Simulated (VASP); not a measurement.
# BaH4 (R-3m) in VASP: settings compared

The runs below take BaH4 through single point, relaxation of cell and atoms, with PBE, PBEsol.

All numbers are computed with VASP 6.6.1; they aren't measurements. Logs are shortened: lines on timing, memory, paths and dates and some standing lists are left out, and cuts for length are marked.

## (1) The cell of the first run

The structure is trigonal, space group R-3m (No. 166). Conventional cell: a = 4.582 Å, b = 4.582 Å, c = 10.603 Å, α = 90.00°, β = 90.00°, γ = 120.00°. Ba (site symmetry -3m) has 20 H at 2.75 to 3.41 Å within 3.6 Å. Within 1.1 Å of H (site symmetry 3m) lie 1 H at 0.77 Å. H (site symmetry 3m) has 11 H at 2.17 to 3.08 Å and 4 Ba at 2.75 to 2.76 Å within 3.1 Å.

## (2) Single point, PBE

INCAR

```
SYSTEM = BaH4
ALGO = Normal
EDIFF = 1E-6
ENCUT = 500
GGA = PE
GGA_COMPAT = .False.
ISIF = 2
ISMEAR = 0
LASPH = .True.
LCHARG = .False.
LREAL = .False.
LWAVE = .False.
NBANDS = 15
NELM = 120
PREC = Accurate
SIGMA = 0.01
```

KPOINTS

```
k-points
0
Gamma
  6 6 6
  0 0 0
```

POSCAR

```
BaH4
1.0
    2.2909207915      1.3226637357      3.5344062006
   -2.2909207915      1.3226637357      3.5344062006
    0.0000000000     -2.6453274713      3.5344062006
Ba H
1 4
Direct
    0.0000000000      0.0000000000      0.0000000000
    0.5363357200      0.5363357200      0.5363357200
    0.4636642800      0.4636642800      0.4636642800
    0.2592038632      0.2592038632      0.2592038632
    0.7407961368      0.7407961368      0.7407961368
```

Potentials or basis: VASP PAW PBE potentials, release 64 (Ba_sv, H).

Started as:

```
$ cat potpaw_PBE.64/Ba_sv/POTCAR potpaw_PBE.64/H/POTCAR > POTCAR
$ mpirun -np 1 vasp_std > vasp.out
```

OUTCAR:

```text
SYSTEM = BaH4
   EDIFF = 1E-6
   ENCUT = 500
   GGA = PE
   ISIF = 2
   ISMEAR = 0
   LASPH = .True.
   LREAL = .False.
   NELM = 120
   PREC = Accurate

 ion  position               nearest neighbor table
   1  0.000  0.000  0.000-   4 2.75   5 2.75   5 2.76   4 2.76   5 2.76   5 2.76   4 2.76   4 2.76

   2  0.536  0.536  0.536-   3 0.77
   3  0.464  0.464  0.464-   2 0.77
   4  0.259  0.259  0.259-   1 2.75   1 2.76   1 2.76   1 2.76
   5  0.741  0.741  0.741-   1 2.75   1 2.76   1 2.76   1 2.76

  LATTYP: Found a trigonal (rhomboedric) cell.
 ALAT       =     4.4147236178
 COS(alpha) =     0.4614288280

  Lattice vectors:

 A1 = (   2.2909207915,   1.3226637357,   3.5344062006)
 A2 = (  -2.2909207915,   1.3226637357,   3.5344062006)
 A3 = (   0.0000000000,  -2.6453274713,   3.5344062006)

Analysis of symmetry for initial positions (statically):
=====================================================================
 Subroutine PRICEL returns:
 Original cell was already a primitive cell.

 Routine SETGRP: Setting up the symmetry group for a
 trigonal (rhombohedral) supercell.

 Subroutine GETGRP returns: Found 12 space group operations
 (whereof 12 operations were pure point group operations)
 out of a pool of 12 trial point group operations.

The static configuration has the point symmetry D_3d.

Analysis of symmetry for dynamics (positions and initial velocities):
=====================================================================
 Subroutine PRICEL returns:
 Original cell was already a primitive cell.

 Routine SETGRP: Setting up the symmetry group for a
 trigonal (rhombohedral) supercell.

 Subroutine GETGRP returns: Found 12 space group operations
 (whereof 12 operations were pure point group operations)
 out of a pool of 12 trial point group operations.

The dynamic configuration has the point symmetry D_3d.

 Subroutine INISYM returns: Found 12 space group operations
 (whereof 12 operations are pure point group operations),
 and found     1 'primitive' translations

----------------------------------------------------------------------------------------

                                     Primitive cell

  volume of cell :      64.2580

  direct lattice vectors                    reciprocal lattice vectors
     2.290920792  1.322663736  3.534406201     0.218252854  0.126008344  0.094310986
    -2.290920792  1.322663736  3.534406201    -0.218252854  0.126008344  0.094310986
     0.000000000 -2.645327471  3.534406201     0.000000000 -0.252016687  0.094310986

  length of vectors
     4.414723618  4.414723618  4.414723618     0.269085438  0.269085438  0.269085438

  position of ions in fractional coordinates (direct lattice)
     0.000000000  0.000000000  0.000000000
     0.536335720  0.536335720  0.536335720
     0.463664280  0.463664280  0.463664280
     0.259203863  0.259203863  0.259203863
     0.740796137  0.740796137  0.740796137

  ion indices of the primitive-cell ions
   primitive index   ion index
                 1           1
                 2           2
                 3           3
                 4           4
                 5           5

----------------------------------------------------------------------------------------

 KPOINTS: k-points

Automatic generation of k-mesh.
 Grid dimensions read from file:
 generate k-points for:    6    6    6

 Generating k-lattice:

  Cartesian coordinates                     Fractional coordinates (reciprocal lattice)
     0.036375476  0.021001391  0.015718498     0.166666667  0.000000000 -0.000000000
    -0.036375476  0.021001391  0.015718498     0.000000000  0.166666667 -0.000000000
     0.000000000 -0.042002781  0.015718498    -0.000000000 -0.000000000  0.166666667

  Length of vectors
     0.044847573  0.044847573  0.044847573

  Shift w.r.t. Gamma in fractional coordinates (k-lattice)
     0.000000000  0.000000000  0.000000000

 Subroutine IBZKPT returns following result:
 ===========================================

 Found     32 irreducible k-points:

 Following reciprocal coordinates:
            Coordinates               Weight
  0.000000  0.000000  0.000000      1.000000
  0.166667  0.000000  0.000000      6.000000
  0.333333 -0.000000 -0.000000      6.000000
  0.500000 -0.000000  0.000000      3.000000
  0.166667  0.166667  0.000000      6.000000
  0.333333  0.166667  0.000000     12.000000
[... 16 lines left out ...]
  0.500000  0.500000  0.166667      6.000000
 -0.333333  0.500000  0.166667     12.000000
 [... further k-points ...]
   k-points           NKPTS =     32   k-points in BZ     NKDIM =     32   number of bands    NBANDS=     15
   number of dos      NEDOS =    301   number of ions     NIONS =      5
   total plane-waves  NPLWV =  32768
   dimension x,y,z NGX =    32 NGY =   32 NGZ =   32
   dimension x,y,z NGXF=    64 NGYF=   64 NGZF=   64
   ions per type =               1   4
   NGX,Y,Z   is equivalent  to a cutoff of  12.05, 12.05, 12.05 a.u.
   NGXF,Y,Z  is equivalent  to a cutoff of  24.10, 24.10, 24.10 a.u.
 SYSTEM =  BaH4
   PREC   = accura    normal or accurate (medium, high low for compatibility)
   ISTART =      0    job   : 0-new  1-cont  2-samecut
   ICHARG =      2    charge: 1-file 2-atom 10-const
   ISPIN  =      1    spin polarized calculation?
   LNONCOLLINEAR =      F non collinear calculations
   LSORBIT =      F    spin-orbit coupling
   LASPH  =      T    aspherical Exc in radial PAW
   ENCUT  =  500.0 eV  36.75 Ry    6.06 a.u.   8.05  8.05  8.05*2*pi/ulx,y,z
   NELM   =    120;   NELMIN=  2; NELMDL= -5     # of ELM steps
   EDIFF  = 0.1E-05   stopping-criterion for ELM
   LREAL  =      F    real-space projection
   EDIFFG = 0.1E-04   stopping-criterion for IOM
   NSW    =      0    number of steps for IOM
   IBRION =     -1    ionic relax: 0-MD 1-quasi-New 2-CG
   NFREE  =      0    steps in history (QN), initial steepest desc. (CG)
   ISIF   =      2    stress and relaxation
   ISYM   =      2    0-nonsym 1-usesym 2-fastsym
   POTIM  = 0.5000    time-step for ionic-motion
   TEBEG  =    0.0;   TEEND  =   0.0 temperature during run
   PSTRESS=    0.0 pullay stress
   NELECT =      14.0000    total number of electrons
   NUPDOWN=      -1.0000    fix difference up-down
   EMIN   =  10.00;   EMAX   =-10.00  energy-range for DOS
   EFERMI =   0.00;   METHOD = LEGACY
   ISMEAR =     0;   SIGMA  =   0.01  broadening in eV -4-tet -1-fermi 0-gaus
   EFERMI_NEDOS =   21; number of points for ismear=-14 and -15
   IALGO  =     38    algorithm
   IMIX   =      4    mixing-type and parameters
     AMIX     =   0.40;   BMIX     =  1.00
     AMIX_MAG =   1.60;   BMIX_MAG =  1.00
  volume/ion in A,a.u.               =      12.85        86.73
  Fermi-wavevector in a.u.,A,eV,Ry     =   0.985088  1.861547 13.203076  0.970399
  Thomas-Fermi vector in A             =   2.116369
   LORBIT       =      0    0 simple, 1 ext, 2 COOP (PROOUT), +10 PAW based schemes
   GGA     = PE    functional components
   LHFCALC =     F    Hartree Fock is set to
   AEXX    =    0.0000 exact exchange contribution
   IVDW    =     0    specifies the selected vdW correction
   LEPSILON=     F    determine dielectric tensor
   LRPA    =     F    only Hartree local field effects (RPA)
 non-spin polarized calculation
 Gauss-broadening in eV      SIGMA  =   0.01
  energy-cutoff  :      500.00
  volume of cell :       64.26
 maximum number of plane-waves:      1648
   NGX = 17   NGY = 17   NGZ = 17

 number of electron      14.0000001 magnetization

 Free energy of the ion-electron system (eV)
  ---------------------------------------------------
  ext. energy  EPLUGINS =         0.00000000
  ---------------------------------------------------
  free energy    TOTEN  =       -16.78509830 eV

  energy without entropy =      -16.78509830  energy(sigma->0) =      -16.78509830

 E-fermi :   0.6914     XC(G=0):  -8.4299

 val. band max:        0.5334367873   @ k =   0.0000   0.0000   0.0000
 cond. band min:       3.0271164306   @ k =   0.5000  -0.0000   0.0000
 fundamental gap:      2.4936796432
 Fermi energy:         0.6914152336

 k-point     1 :       0.0000    0.0000    0.0000
  band No.  band energies     occupation
      1     -26.2748      2.00000
      2     -11.2730      2.00000
      3     -11.2730      2.00000
      4     -11.2479      2.00000
      5      -7.1259      2.00000
      6      -1.0936      2.00000
      7       0.5334      2.00000
      8       3.6845      0.00000
      9       3.6845      0.00000
     10       4.1197      0.00000
     11       5.6590      0.00000
     12       5.6590      0.00000
     13       6.1717      0.00000
     14       8.6391      0.00000
     15       8.6391      0.00000

 k-point     2 :       0.1667    0.0000    0.0000
  band No.  band energies     occupation
      1     -26.2642      2.00000
      2     -11.4574      2.00000
      3     -11.2843      2.00000
      4     -11.2667      2.00000
      5      -6.8817      2.00000
      6      -1.1723      2.00000
      7      -0.0118      2.00000
      8       3.8339      0.00000
      9       3.9728      0.00000
     10       4.7331      0.00000
     11       5.1311      0.00000
     12       5.2421      0.00000
     13       7.7857      0.00000
     14       9.4223      0.00000
     15       9.8718      0.00000
[... 365 lines left out ...]
      3     -11.4745      2.00000
      4     -11.4325      2.00000
      5      -6.5870      2.00000
      6      -1.4127      2.00000
      7      -0.7577      2.00000
      8       4.5001      0.00000
      9       4.8846      0.00000
     10       5.7969      0.00000
     11       7.2030      0.00000
     12       7.4322      0.00000
     13       8.5917      0.00000
     14       8.6709      0.00000
     15       9.2087      0.00000

 k-point    24 :      -0.3333    0.5000    0.1667
  band No.  band energies     occupation
      1     -26.2148      2.00000
      2     -11.7301      2.00000
      3     -11.5385      2.00000
      4     -11.4712      2.00000
      5      -6.5672      2.00000
      6      -1.2590      2.00000
      7      -0.7354      2.00000
      8       3.7861      0.00000
      9       5.5442      0.00000
     10       6.3085      0.00000
     11       7.1038      0.00000
     12       7.2886      0.00000
     13       7.8822      0.00000
     14       9.0099      0.00000
     15       9.3298      0.00000

 [... further k-points ...]
[... 5 lines left out ...]
  --------------------------------------------------------------------------------------
  -------------------------------------------------------------------------------------
  Total        0.1440995      0.1440995      0.1245896      0.0000000      0.0000000      0.0000000
  in kB        3.5929064      3.5929064      3.1064561      0.0000000      0.0000000      0.0000000
  external PRESSURE =       3.4307563 kB  Pullay stress =       0.0000000 kB

 VOLUME and BASIS-vectors are now :
 -----------------------------------------------------------------------------
  energy-cutoff  :      500.00
  volume of cell :       64.26
      direct lattice vectors                 reciprocal lattice vectors
     2.290920792  1.322663736  3.534406201     0.218252854  0.126008344  0.094310986
    -2.290920792  1.322663736  3.534406201    -0.218252854  0.126008344  0.094310986
     0.000000000 -2.645327471  3.534406201     0.000000000 -0.252016687  0.094310986

 POSITION                                       TOTAL-FORCE (eV/Angst)
 -----------------------------------------------------------------------------------
      0.00000      0.00000      0.00000         0.000000      0.000000      0.000000
      0.00000      0.00000      5.68688         0.000000     -0.000000     -0.017111
      0.00000      0.00000      4.91633         0.000000      0.000000      0.017111
      0.00000      0.00000      2.74840         0.000000      0.000000      0.000479
      0.00000      0.00000      7.85482         0.000000     -0.000000     -0.000479
 -----------------------------------------------------------------------------------
    total drift:                               -0.000000      0.000000      0.000000

  FREE ENERGIE OF THE ION-ELECTRON SYSTEM (eV)
  ---------------------------------------------------
  free  energy   TOTEN  =       -16.7850983006 eV

  energy  without entropy=      -16.7850983006  energy(sigma->0) =      -16.78509830
```

Wall time 18 s (1 thread of Intel Xeon (Emerald Rapids), shared host); peak memory 0.19 GiB.

Results:

```yaml
Free_energy: -16.7851 eV
Pressure: 0.3 GPa
Largest_force: 0.017 eV/Å
Band_gap_on_the_k_mesh: 2.49 eV (least direct gap 2.90 eV)
```

Forces on the atoms (eV/Å):
```
Ba   0.000  0.000  0.000
H    0.000  0.000 -0.017
H    0.000  0.000  0.017
H    0.000  0.000  0.000
H    0.000  0.000  0.000
```

Levels at points of the mesh, in eV from the valence-band top:
```
           k point  band 3  band 4  band 5  band 6  band 7  band 8  band 9  band 10  band 11  band 12
(0.00, 0.00, 0.00)  -11.81  -11.78   -7.66   -1.63    0.00    3.15    3.15     3.59     5.13     5.13
(0.50, 0.00, 0.00)  -11.85  -11.85   -6.78   -2.55   -0.41    2.49    2.90     5.98     6.01     6.83
(0.50, 0.50, 0.00)  -11.99  -11.95   -7.23   -1.98   -1.08    4.31    5.11     5.95     6.25     6.58
(0.50, 0.50, 0.50)  -11.89  -11.89   -6.77   -2.96   -0.42    2.75    2.75     6.04     6.41     6.41
```

Caveat: spin-orbit coupling is left out, which moves the levels of the heavy elements.

(Continued in part 2 of 2.)
